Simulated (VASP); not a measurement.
# SiO2 in VASP: further runs

SiO2 is run at these levels: PBEsol; tasks: single point, relaxation of cell and atoms.

Everything below comes from runs of VASP 6.6.1. Logs are shortened: lines on timing, memory, paths and dates and some standing lists are left out, and cuts for length are marked.

**1. The cell of the first run**

The structure is tetragonal, space group I-42d (No. 122). The conventional cell has a = 4.982 Å, b = 4.982 Å, c = 7.335 Å, α = 90.00°, β = 90.00°, γ = 90.00°. Within 2.2 Å of Si (site symmetry -4) lie 4 O at 1.62 Å. Within 2.2 Å of O (site symmetry 2) lie 2 Si at 1.62 Å.

**2. Single point, PBEsol**

Contents of INCAR:

```
SYSTEM = SiO2
ALGO = Normal
EDIFF = 1E-6
ENCUT = 520
GGA = PS
ISIF = 2
ISMEAR = 0
LASPH = .True.
LCHARG = .False.
LREAL = .False.
LWAVE = .False.
NBANDS = 25
NELM = 60
PREC = Accurate
SIGMA = 0.02
```

Contents of KPOINTS:

```
k-points
0
Gamma
  6 6 6
  0 0 0
```

Contents of POSCAR:

```
SiO2
1.0
   -2.4908748720      2.4908748720      3.6677126409
    2.4908748720     -2.4908748720      3.6677126409
    2.4908748720      2.4908748720     -3.6677126409
Si O
2 4
Direct
    0.0000000000      0.0000000000      0.0000000000
    0.7500000000      0.2500000000      0.5000000000
    0.3750000000      0.2214286398      0.3464286398
    0.9714286398      0.6250000000      0.8464286398
    0.7785713602      0.1250000000      0.1535713602
    0.8750000000      0.0285713602      0.6535713602
```

Potentials or basis: VASP PAW PBE potentials, release 64 (Si, O).

Run with:

```
> cat potpaw_PBE.64/Si/POTCAR potpaw_PBE.64/O/POTCAR > POTCAR
> mpirun -np 1 vasp_std > vasp.out
```

OUTCAR:

```text
SYSTEM = SiO2
   EDIFF = 1E-6
   ENCUT = 520
   GGA = PS
   ISIF = 2
   ISMEAR = 0
   LASPH = .True.
   LREAL = .False.
   NELM = 60
   PREC = Accurate

 ion  position               nearest neighbor table
   1  0.000  0.000  0.000-   3 1.62   4 1.62   5 1.62   6 1.62   2 3.09   2 3.09   2 3.09   2 3.09

   2  0.750  0.250  0.500-   3 1.62   4 1.62   5 1.62   6 1.62   1 3.09   1 3.09   1 3.09   1 3.09

   3  0.375  0.221  0.346-   1 1.62   2 1.62
   4  0.971  0.625  0.846-   1 1.62   2 1.62
   5  0.779  0.125  0.154-   1 1.62   2 1.62
   6  0.875  0.029  0.654-   1 1.62   2 1.62

  LATTYP: Found a body centered tetragonal cell.
 ALAT       =     4.9817497440
 C/A-ratio  =     1.4724596093

  Lattice vectors:

 A1 = (  -2.4908748720,   2.4908748720,   3.6677126409)
 A2 = (   2.4908748720,  -2.4908748720,   3.6677126409)
 A3 = (   2.4908748720,   2.4908748720,  -3.6677126409)

Analysis of symmetry for initial positions (statically):
=====================================================================
 Subroutine PRICEL returns:
 Original cell was already a primitive cell.

 Routine SETGRP: Setting up the symmetry group for a
 body centered tetragonal supercell.

 Subroutine GETGRP returns: Found  8 space group operations
 (whereof  4 operations were pure point group operations)
 out of a pool of 16 trial point group operations.

The static configuration has the point symmetry S_4 .
 The point group associated with its full space group is D_2d.

Analysis of symmetry for dynamics (positions and initial velocities):
=====================================================================
 Subroutine PRICEL returns:
 Original cell was already a primitive cell.

 Routine SETGRP: Setting up the symmetry group for a
 body centered tetragonal supercell.

 Subroutine GETGRP returns: Found  8 space group operations
 (whereof  4 operations were pure point group operations)
 out of a pool of 16 trial point group operations.

The dynamic configuration has the point symmetry S_4 .
 The point group associated with its full space group is D_2d.

 Subroutine INISYM returns: Found  8 space group operations
 (whereof  4 operations are pure point group operations),
 and found     1 'primitive' translations

----------------------------------------------------------------------------------------

                                     Primitive cell

  volume of cell :      91.0247

  direct lattice vectors                    reciprocal lattice vectors
    -2.490874872  2.490874872  3.667712641     0.000000000  0.200732685  0.136324748
     2.490874872 -2.490874872  3.667712641     0.200732685  0.000000000  0.136324748
     2.490874872  2.490874872 -3.667712641     0.200732685  0.200732685  0.000000000

  length of vectors
     5.085374251  5.085374251  5.085374251     0.242647991  0.242647991  0.283878885

  position of ions in fractional coordinates (direct lattice)
     0.000000000  0.000000000  0.000000000
     0.750000000  0.250000000  0.500000000
     0.375000000  0.221428640  0.346428640
     0.971428640  0.625000000  0.846428640
     0.778571360  0.125000000  0.153571360
     0.875000000  0.028571360  0.653571360

  ion indices of the primitive-cell ions
   primitive index   ion index
                 1           1
                 2           2
                 3           3
                 4           4
                 5           5
                 6           6

----------------------------------------------------------------------------------------

 KPOINTS: k-points

Automatic generation of k-mesh.
 Grid dimensions read from file:
 generate k-points for:    6    6    6

 Generating k-lattice:

  Cartesian coordinates                     Fractional coordinates (reciprocal lattice)
     0.000000000  0.033455447  0.022720791     0.166666667  0.000000000  0.000000000
     0.033455447  0.000000000  0.022720791     0.000000000  0.166666667  0.000000000
     0.033455447  0.033455447  0.000000000     0.000000000  0.000000000  0.166666667

  Length of vectors
     0.040441332  0.040441332  0.047313147

  Shift w.r.t. Gamma in fractional coordinates (k-lattice)
     0.000000000  0.000000000  0.000000000

 Subroutine IBZKPT returns following result:
 ===========================================

 Found     30 irreducible k-points:

 Following reciprocal coordinates:
            Coordinates               Weight
  0.000000  0.000000  0.000000      1.000000
  0.166667  0.000000 -0.000000      8.000000
  0.333333  0.000000 -0.000000      8.000000
  0.500000  0.000000  0.000000      4.000000
  0.166667  0.166667 -0.000000      8.000000
  0.333333  0.166667 -0.000000     16.000000
[... 16 lines left out ...]
 -0.333333 -0.333333  0.166667      8.000000
 -0.166667 -0.333333  0.166667      8.000000
 [... further k-points ...]
   k-points           NKPTS =     30   k-points in BZ     NKDIM =     30   number of bands    NBANDS=     25
   number of dos      NEDOS =    301   number of ions     NIONS =      6
   total plane-waves  NPLWV =  64000
   dimension x,y,z NGX =    40 NGY =   40 NGZ =   40
   dimension x,y,z NGXF=    80 NGYF=   80 NGZF=   80
   ions per type =               2   4
   NGX,Y,Z   is equivalent  to a cutoff of  13.08, 13.08, 13.08 a.u.
   NGXF,Y,Z  is equivalent  to a cutoff of  26.15, 26.15, 26.15 a.u.
 SYSTEM =  SiO2
   PREC   = accura    normal or accurate (medium, high low for compatibility)
   ISTART =      0    job   : 0-new  1-cont  2-samecut
   ICHARG =      2    charge: 1-file 2-atom 10-const
   ISPIN  =      1    spin polarized calculation?
   LNONCOLLINEAR =      F non collinear calculations
   LSORBIT =      F    spin-orbit coupling
   LASPH  =      T    aspherical Exc in radial PAW
   ENCUT  =  520.0 eV  38.22 Ry    6.18 a.u.   9.46  9.46  9.46*2*pi/ulx,y,z
   NELM   =     60;   NELMIN=  2; NELMDL= -5     # of ELM steps
   EDIFF  = 0.1E-05   stopping-criterion for ELM
   LREAL  =      F    real-space projection
   EDIFFG = 0.1E-04   stopping-criterion for IOM
   NSW    =      0    number of steps for IOM
   IBRION =     -1    ionic relax: 0-MD 1-quasi-New 2-CG
   NFREE  =      0    steps in history (QN), initial steepest desc. (CG)
   ISIF   =      2    stress and relaxation
   ISYM   =      2    0-nonsym 1-usesym 2-fastsym
   POTIM  = 0.5000    time-step for ionic-motion
   TEBEG  =    0.0;   TEEND  =   0.0 temperature during run
   PSTRESS=    0.0 pullay stress
   NELECT =      32.0000    total number of electrons
   NUPDOWN=      -1.0000    fix difference up-down
   EMIN   =  10.00;   EMAX   =-10.00  energy-range for DOS
   EFERMI =   0.00;   METHOD = LEGACY
   ISMEAR =     0;   SIGMA  =   0.02  broadening in eV -4-tet -1-fermi 0-gaus
   EFERMI_NEDOS =   21; number of points for ismear=-14 and -15
   IALGO  =     38    algorithm
   IMIX   =      4    mixing-type and parameters
     AMIX     =   0.40;   BMIX     =  1.00
     AMIX_MAG =   1.60;   BMIX_MAG =  1.00
  volume/ion in A,a.u.               =      15.17       102.38
  Fermi-wavevector in a.u.,A,eV,Ry     =   1.155416  2.183420 18.163595  1.334987
  Thomas-Fermi vector in A             =   2.292045
   LORBIT       =      0    0 simple, 1 ext, 2 COOP (PROOUT), +10 PAW based schemes
   GGA     = PS    functional components
   LHFCALC =     F    Hartree Fock is set to
   AEXX    =    0.0000 exact exchange contribution
   IVDW    =     0    specifies the selected vdW correction
   LEPSILON=     F    determine dielectric tensor
   LRPA    =     F    only Hartree local field effects (RPA)
 non-spin polarized calculation
 Gauss-broadening in eV      SIGMA  =   0.02
  energy-cutoff  :      520.00
  volume of cell :       91.02
 maximum number of plane-waves:      2469
 NGX is ok and might be reduce to    40
   NGX = 19   NGY = 19   NGZ = 19

 number of electron      31.9999997 magnetization

 Free energy of the ion-electron system (eV)
  ---------------------------------------------------
  ext. energy  EPLUGINS =         0.00000000
  ---------------------------------------------------
  free energy    TOTEN  =       -49.36135270 eV

  energy without entropy =      -49.36135270  energy(sigma->0) =      -49.36135270

 E-fermi :  -0.4385     XC(G=0):  -8.2392

 val. band max:       -0.5856193030   @ k =   0.0000   0.0000   0.0000
 cond. band min:       5.2306526687   @ k =   0.0000   0.0000   0.0000
 fundamental gap:      5.8162719717
 Fermi energy:        -0.4384741481

 k-point     1 :       0.0000    0.0000    0.0000
  band No.  band energies     occupation
      1     -19.6795      2.00000
      2     -17.6061      2.00000
      3     -17.6061      2.00000
      4     -17.5432      2.00000
      5      -9.8157      2.00000
      6      -6.1073      2.00000
[... 17 lines left out ...]
     24      12.3646      0.00000
     25      13.0644      0.00000

 k-point     2 :       0.1667    0.0000   -0.0000
  band No.  band energies     occupation
      1     -19.5972      2.00000
      2     -17.7321      2.00000
      3     -17.6109      2.00000
      4     -17.5644      2.00000
      5      -9.6005      2.00000
      6      -6.1745      2.00000
[... 17 lines left out ...]
     24      12.2997      0.00000
     25      12.7313      0.00000

 k-point     3 :       0.3333    0.0000   -0.0000
  band No.  band energies     occupation
      1     -19.3889      2.00000
      2     -18.0524      2.00000
      3     -17.6191      2.00000
      4     -17.5781      2.00000
      5      -9.1108      2.00000
      6      -6.4182      2.00000
[... 552 lines left out ...]
 k-point    23 :      -0.3333   -0.3333    0.1667
  band No.  band energies     occupation
      1     -19.1840      2.00000
      2     -18.3001      2.00000
      3     -17.6328      2.00000
      4     -17.6157      2.00000
      5      -8.5964      2.00000
      6      -6.8247      2.00000
[... 17 lines left out ...]
     24      12.4345      0.00000
     25      12.9903      0.00000

 k-point    24 :      -0.1667   -0.3333    0.1667
  band No.  band energies     occupation
      1     -19.3902      2.00000
      2     -18.0233      2.00000
      3     -17.6228      2.00000
      4     -17.6093      2.00000
      5      -9.0677      2.00000
      6      -6.3997      2.00000
[... 17 lines left out ...]
     24      12.3298      0.00000
     25      12.9098      0.00000

 [... further k-points ...]

------------------------ aborting loop because EDIFF is reached ----------------------------------------

  FORCE on cell =-STRESS in cart. coord.  units (eV):
  Direction    XX          YY          ZZ          XY          YZ          ZX
  --------------------------------------------------------------------------------------
  -------------------------------------------------------------------------------------
  Total        0.2857671      0.2857671      0.3074123      0.0000000     -0.0000000      0.0000000
  in kB        5.0299499      5.0299499      5.4109390      0.0000000     -0.0000000      0.0000000
  external PRESSURE =       5.1569462 kB  Pullay stress =       0.0000000 kB

 VOLUME and BASIS-vectors are now :
 -----------------------------------------------------------------------------
  energy-cutoff  :      520.00
  volume of cell :       91.02
      direct lattice vectors                 reciprocal lattice vectors
    -2.490874872  2.490874872  3.667712641     0.000000000  0.200732685  0.136324748
     2.490874872 -2.490874872  3.667712641     0.200732685  0.000000000  0.136324748
     2.490874872  2.490874872 -3.667712641     0.200732685  0.200732685  0.000000000

 POSITION                                       TOTAL-FORCE (eV/Angst)
 -----------------------------------------------------------------------------------
      0.00000      0.00000      0.00000        -0.000000     -0.000000      0.000000
      0.00000      2.49087      1.83386        -0.000000     -0.000000      0.000000
      0.48038      1.24544      0.91693         0.022671     -0.000000      0.000000
      1.24544      2.97126      2.75078        -0.000000      0.022671      0.000000
     -1.24544      2.01049      2.75078        -0.000000     -0.022671     -0.000000
     -0.48038      3.73631      0.91693        -0.022671     -0.000000     -0.000000
 -----------------------------------------------------------------------------------
    total drift:                                0.000003      0.000003      0.000002

  FREE ENERGIE OF THE ION-ELECTRON SYSTEM (eV)
  ---------------------------------------------------
  free  energy   TOTEN  =       -49.3613526960 eV

  energy  without entropy=      -49.3613526960  energy(sigma->0) =      -49.36135270
```

Wall time 82 s (1 thread of Intel Xeon Platinum 8488C (Sapphire Rapids), shared host); peak memory 0.24 GiB.

Results:

| Quantity | Value |
| --- | --- |
| Free energy | -49.3614 eV |
| Pressure | 0.5 GPa |
| Largest force | 0.023 eV/Å |
| Band gap on the k mesh | 5.82 eV |

Forces on the atoms (eV/Å):
```
Si   0.000  0.000  0.000
Si   0.000  0.000  0.000
O    0.023  0.000  0.000
O    0.000  0.023  0.000
O    0.000 -0.023  0.000
O   -0.023  0.000  0.000
```

Caveat: the PAW data sets were made with another functional, which shifts forces and pressure a little. A k mesh can miss the band edges.

(Continued in part 2 of 2.)
